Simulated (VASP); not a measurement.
# SbS5 (F-43m) in VASP: notebook, part 2 of 3

VASP 6.6.1. Earlier steps stand in the parts before.

### 3 Single point, PBE

This run uses another cell than the first one, of 34.27 Å³/atom.

The input, INCAR:

```
SYSTEM = SbS5
  ALGO = Normal
  EDIFF = 1E-6
  ENCUT = 520
  GGA = PE
  ISIF = 2
  ISMEAR = 0
  LASPH = .TRUE.
  LCHARG = .TRUE.
  LELF = .TRUE.
  LREAL = .FALSE.
  LVHAR = .TRUE.
  LWAVE = .FALSE.
  NBANDS = 26
  NELM = 100
  PREC = Accurate
  SIGMA = 0.1
```

The input, KPOINTS:

```
k-points
0
G
  4 4 4
  0 0 0
```

The input, POSCAR:

```
SbS5
1.0
    0.0000000000      4.6848310058      4.6848310058
    4.6848310058      0.0000000000      4.6848310058
    4.6848310058      4.6848310058      0.0000000000
Sb S
1 5
Direct
    0.7500000000      0.7500000000      0.7500000000
    0.8995711911      0.8995711911      0.8995711911
    0.8995711911      0.8995711911      0.3012864266
    0.8995711911      0.3012864266      0.8995711911
    0.3012864266      0.8995711911      0.8995711911
    0.2500000000      0.2500000000      0.2500000000
```

Potentials or basis: VASP PAW PBE potentials, release 64 (Sb, S).

On the command line:

```
> cat potpaw_PBE.64/Sb/POTCAR potpaw_PBE.64/S/POTCAR > POTCAR
> mpirun -np 1 vasp_std > vasp.out
```

OUTCAR:

```text
SYSTEM = SbS5
   EDIFF = 1E-6
   ENCUT = 520
   GGA = PE
   ISIF = 2
   ISMEAR = 0
   LASPH = .TRUE.
   LREAL = .FALSE.
   NELM = 100
   PREC = Accurate

 ion  position               nearest neighbor table
   1  0.750  0.750  0.750-   2 2.43   3 2.43   4 2.43   5 2.43
   2  0.900  0.900  0.900-   1 2.43   3 2.66   4 2.66   5 2.66
   3  0.900  0.900  0.301-   1 2.43   2 2.66   4 2.66   5 2.66
   4  0.900  0.301  0.900-   1 2.43   2 2.66   3 2.66   5 2.66
   5  0.301  0.900  0.900-   1 2.43   2 2.66   3 2.66   4 2.66
   6  0.250  0.250  0.250-

  LATTYP: Found a face centered cubic cell.
 ALAT       =     9.3696620116

  Lattice vectors:

 A1 = (   0.0000000000,   4.6848310058,   4.6848310058)
 A2 = (   4.6848310058,   0.0000000000,   4.6848310058)
 A3 = (   4.6848310058,   4.6848310058,   0.0000000000)

Analysis of symmetry for initial positions (statically):
=====================================================================
 Subroutine PRICEL returns:
 Original cell was already a primitive cell.

 Routine SETGRP: Setting up the symmetry group for a
[... 161 lines left out ...]

 val. band max:        0.6815335116   @ k =  -0.2500   0.5000   0.2500
 cond. band min:       0.7383976609   @ k =   0.5000   0.0000   0.0000
 fundamental gap:      0.0568641494
 Fermi energy:         0.7134323395

 k-point     1 :       0.0000    0.0000    0.0000
  band No.  band energies     occupation
      1     -13.8295      2.00000
      2     -11.1208      2.00000
      3     -11.1208      2.00000
      4     -11.1208      2.00000
      5      -9.7060      2.00000
      6      -9.2160      2.00000
[... 221 lines left out ...]
     25       7.1751      0.00000
     26       7.8183      0.00000

------------------------ aborting loop because EDIFF is reached ----------------------------------------

  FORCE on cell =-STRESS in cart. coord.  units (eV):
  Direction    XX          YY          ZZ          XY          YZ          ZX
  --------------------------------------------------------------------------------------
  -------------------------------------------------------------------------------------
  Total       -0.0564602     -0.0564602     -0.0564602      0.0000000      0.0000000      0.0000000
  in kB       -0.4398875     -0.4398875     -0.4398875      0.0000000      0.0000000      0.0000000
  external PRESSURE =      -0.4398875 kB  Pullay stress =       0.0000000 kB

 VOLUME and BASIS-vectors are now :
 -----------------------------------------------------------------------------
  energy-cutoff  :      520.00
  volume of cell :      205.64
      direct lattice vectors                 reciprocal lattice vectors
     0.000000000  4.684831006  4.684831006    -0.106727436  0.106727436  0.106727436
     4.684831006  0.000000000  4.684831006     0.106727436 -0.106727436  0.106727436
     4.684831006  4.684831006  0.000000000     0.106727436  0.106727436 -0.106727436

 POSITION                                       TOTAL-FORCE (eV/Angst)
 -----------------------------------------------------------------------------------
      7.02725      7.02725      7.02725         0.000000      0.000000      0.000000
      8.42868      8.42868      8.42868        -0.007436     -0.007436     -0.007436
      5.62582      5.62582      8.42868         0.007436      0.007436     -0.007436
      5.62582      8.42868      5.62582         0.007436     -0.007436      0.007436
      8.42868      5.62582      5.62582        -0.007436      0.007436      0.007436
      2.34242      2.34242      2.34242         0.000000      0.000000      0.000000
 -----------------------------------------------------------------------------------
    total drift:                                0.000001      0.000001      0.000001

  FREE ENERGIE OF THE ION-ELECTRON SYSTEM (eV)
  ---------------------------------------------------
  free  energy   TOTEN  =       -18.0357353716 eV

  energy  without entropy=      -17.9614064084  energy(sigma->0) =      -17.99857089
```

OSZICAR:

```text
N       E                     dE             d eps       ncg     rms          rms(c)
DAV:   1     0.200588832638E+03    0.20059E+03   -0.12913E+04   416   0.106E+03
DAV:   2     0.754817504397E+00   -0.19983E+03   -0.19437E+03   580   0.187E+02
DAV:   3    -0.185802636339E+02   -0.19335E+02   -0.19012E+02   504   0.645E+01
DAV:   4    -0.189711184380E+02   -0.39085E+00   -0.38934E+00   504   0.109E+01
DAV:   5    -0.189822448630E+02   -0.11126E-01   -0.11121E-01   508   0.189E+00    0.151E+01
DAV:   6    -0.239450075667E+02   -0.49628E+01   -0.26429E+01   548   0.968E+00    0.171E+01
DAV:   7    -0.180687424596E+02    0.58763E+01   -0.18330E+01   440   0.464E+00    0.817E+00
DAV:   8    -0.180375873711E+02    0.31155E-01   -0.44839E-01   456   0.291E+00    0.141E+00
DAV:   9    -0.180373254476E+02    0.26192E-03   -0.46333E-02   524   0.807E-01    0.740E-01
DAV:  10    -0.180384258111E+02   -0.11004E-02   -0.30022E-02   478   0.361E-01    0.498E-01
DAV:  11    -0.180388262505E+02   -0.40044E-03   -0.31363E-02   502   0.311E-01    0.489E-01
DAV:  12    -0.180357544856E+02    0.30718E-02   -0.77439E-03   488   0.154E-01    0.746E-02
DAV:  13    -0.180357943974E+02   -0.39912E-04   -0.12718E-04   430   0.526E-02    0.666E-02
DAV:  14    -0.180357397361E+02    0.54661E-04   -0.12824E-04   468   0.298E-02    0.108E-02
DAV:  15    -0.180357383512E+02    0.13849E-05   -0.20764E-05   428   0.155E-02    0.126E-02
DAV:  16    -0.180357355702E+02    0.27810E-05   -0.50790E-06   366   0.653E-03    0.164E-03
DAV:  17    -0.180357353716E+02    0.19862E-06   -0.47867E-07   274   0.358E-03
   1 F= -.18035735E+02 E0= -.17998571E+02  d E =-.743290E-01
```

Wall time 50 s (1 thread of AMD EPYC 9R45 (Zen 5), shared host); peak memory 0.31 GiB.

Results:

- Free energy: -18.0357 eV
- Pressure: 0.0 GPa
- Largest force: 0.013 eV/Å
- Band gap on the k mesh: zero (an odd number of electrons rules out a gap without spin polarisation)

Forces on the atoms (eV/Å):
```
Sb   0.000  0.000  0.000
S   -0.007 -0.007 -0.007
S    0.007  0.007 -0.007
S    0.007 -0.007  0.007
S   -0.007  0.007  0.007
S    0.000  0.000  0.000
```

Caveat: spin-orbit coupling is left out, which moves the levels of the heavy elements; an odd number of electrons without spin polarisation forces a metal; a magnetic or distorted state may lie lower.

### 4 Single point, PBE

This run uses another cell than the first one, of 34.38 Å³/atom.

The input, INCAR:

```
PREC     = Accurate       # precision mode
ENCUT    = 520            # plane-wave cutoff, eV
EDIFF    = 1E-7           # SCF threshold, eV
ISMEAR   = 0              # smearing method
SIGMA    = 0.1            # smearing width, eV
LREAL    = F              # projectors in reciprocal space
LASPH    = T              # aspherical terms in the spheres
NELM     = 60             # most SCF steps
ALGO     = Normal         # electronic algorithm
ISIF     = 2              # what is computed and relaxed
LWAVE    = F              # write WAVECAR
LCHARG   = F              # write CHGCAR
GGA      = PE             # functional
NBANDS   = 26             # bands
```

The input, KPOINTS:

```
Automatic mesh
0
Gamma
  8 8 8
```

The input, POSCAR:

```
SbS5
1.0
    0.0000000000      4.6897875982      4.6897875982
    4.6897875982      0.0000000000      4.6897875982
    4.6897875982      4.6897875982      0.0000000000
Sb S
1 5
Direct
    0.2500000000      0.2500000000      0.2500000000
    0.0996685127      0.7009944618      0.0996685127
    0.0996685127      0.0996685127      0.0996685127
    0.7009944618      0.0996685127      0.0996685127
    0.0996685127      0.0996685127      0.7009944618
    0.7500000000      0.7500000000      0.7500000000
```

On the command line:

```
> cat potpaw_PBE.64/Sb/POTCAR potpaw_PBE.64/S/POTCAR > POTCAR
> mpirun -np 1 vasp_std > vasp.out
```

It took 2.6 min on 1 thread of AMD EPYC 9R45 (Zen 5), shared host; peak memory 0.37 GiB.

The run converged. Its results:

| Quantity | Value |
| --- | --- |
| Free energy | -17.9914 eV |
| Pressure | 0.0 GPa |
| Largest force | 0.004 eV/Å |
| Band gap on the k mesh | zero (an odd number of electrons rules out a gap without spin polarisation) |

Forces on the atoms (eV/Å):
```
Sb   0.000  0.000  0.000
S   -0.002  0.002 -0.002
S    0.002  0.002  0.002
S    0.002 -0.002 -0.002
S   -0.002 -0.002  0.002
S    0.000  0.000  0.000
```

Levels at points of the mesh, in eV from the Fermi level:
| k point | band 16 | band 17 | band 18 | band 19 | band 20 | band 21 |
| --- | --- | --- | --- | --- | --- | --- |
| (0.00, 0.00, 0.00) | 0.27 | 0.27 | 0.27 | 0.31 | 0.31 | 0.31 |
| (0.50, 0.00, 0.00) | 0.05 | 0.05 | 0.17 | 0.17 | 0.32 | 0.89 |
| (0.50, 0.50, 0.00) | -0.25 | -0.05 | -0.05 | 0.23 | 0.23 | 2.53 |

Caveat: spin-orbit coupling is left out, which moves the levels of the heavy elements; an odd number of electrons without spin polarisation forces a metal; a magnetic or distorted state may lie lower.

### 5 Relaxation of cell and atoms, PBE

The input, INCAR:

```
ALGO = Normal ; EDIFF = 1E-6
EDIFFG = -0.04 ; ENCUT = 600
GGA = PE ; IBRION = 2
ISIF = 3 ; ISMEAR = 0
LASPH = True ; LCHARG = False
LREAL = False ; LWAVE = False
NELM = 80 ; NSW = 90
PREC = Accurate ; SIGMA = 0.1
```

The input, KPOINTS:

```
k-points
0
Gamma
  4 4 4
```

The input, POSCAR:

```
SbS5
1.0
    0.0000000000      4.4560492200      4.4560492200
    4.4560492200      0.0000000000      4.4560492200
    4.4560492200      4.4560492200      0.0000000000
Sb S
1 5
Direct
    0.7500000000      0.7500000000      0.7500000000
    0.9103428700      0.9103428700      0.9103428700
    0.9103428700      0.9103428700      0.2689713800
    0.9103428700      0.2689713800      0.9103428700
    0.2689713800      0.9103428700      0.9103428700
    0.2500000000      0.2500000000      0.2500000000
```

On the command line:

```
> cat potpaw_PBE.64/Sb/POTCAR potpaw_PBE.64/S/POTCAR > POTCAR
> mpirun -np 1 vasp_std > vasp.out
```

Run time: 3.3 min. Hardware: 1 thread of AMD EPYC 9R45 (Zen 5), shared host; peak memory 0.34 GiB.

Results (log left out):

- Free energy: -18.0337 eV
- Relaxed volume: 34.18 Å³/atom
- Relaxed cell: a = 6.619 Å, b = 6.619 Å, c = 6.619 Å, α = 60.00°, β = 60.00°, γ = 60.00°
- Space group after relaxing (to 0.1 Å): F-43m (No. 216)
- Energy gained by relaxing: 186.4 meV/atom
- Ionic steps: 7
- Pressure after relaxing: 0.1 GPa
- Largest force after relaxing: 0.020 eV/Å
- Band gap on the k mesh: zero (an odd number of electrons rules out a gap without spin polarisation)

Forces on the atoms (eV/Å):
```
Sb   0.000  0.000  0.000
S    0.011  0.011  0.011
S   -0.011 -0.011  0.011
S   -0.011  0.011 -0.011
S    0.011 -0.011 -0.011
S    0.000  0.000  0.000
```

Step by step:
```
step  energy change (eV)  largest force (eV/Å)  pressure (GPa)  volume (Å³)
   1              0.0000                2.4593            7.14       176.96
   2             -1.0455                0.3725           -1.19       212.80
   3             -1.0489                0.4368           -0.79       209.76
   4             -1.0963                0.2891           -0.18       205.41
   5             -1.1094                0.1198            0.45       201.84
   6             -1.1174                0.0291            0.21       203.88
   7             -1.1185                0.0198            0.07       205.08
```

Final structure:
```xyz
6
Lattice="0.0000 4.6805 4.6805 4.6805 0.0000 4.6805 4.6805 4.6805 0.0000" Properties=species:S:1:pos:R:3 pbc="T T T"
Sb    7.0208    7.0208    7.0208
S     8.4191    8.4191    8.4191
S     5.6224    5.6224    8.4191
S     5.6224    8.4191    5.6224
S     8.4191    5.6224    5.6224
S     2.3403    2.3403    2.3403
```

Levels at points of the mesh, in eV from the Fermi level:
```
           k point  band 14  band 15  band 16  band 17  band 18  band 19  band 20  band 21
(0.00, 0.00, 0.00)    -0.69    -0.69     0.25     0.25     0.25     0.28     0.28     0.28
(0.50, 0.00, 0.00)    -1.56    -0.35     0.02     0.02     0.15     0.15     0.29     0.99
(0.50, 0.50, 0.00)    -2.05    -0.47    -0.25    -0.06    -0.06     0.19     0.19     2.61
```

Caveat: the volume moved by over 15 % at a fixed basis, so the end points are rough; spin-orbit coupling is left out, which moves the levels of the heavy elements; an odd number of electrons without spin polarisation forces a metal; a magnetic or distorted state may lie lower.

[end of part 2 of 3]

The gap in the log of VASP goes by the Fermi energy; the results here count the filled bands.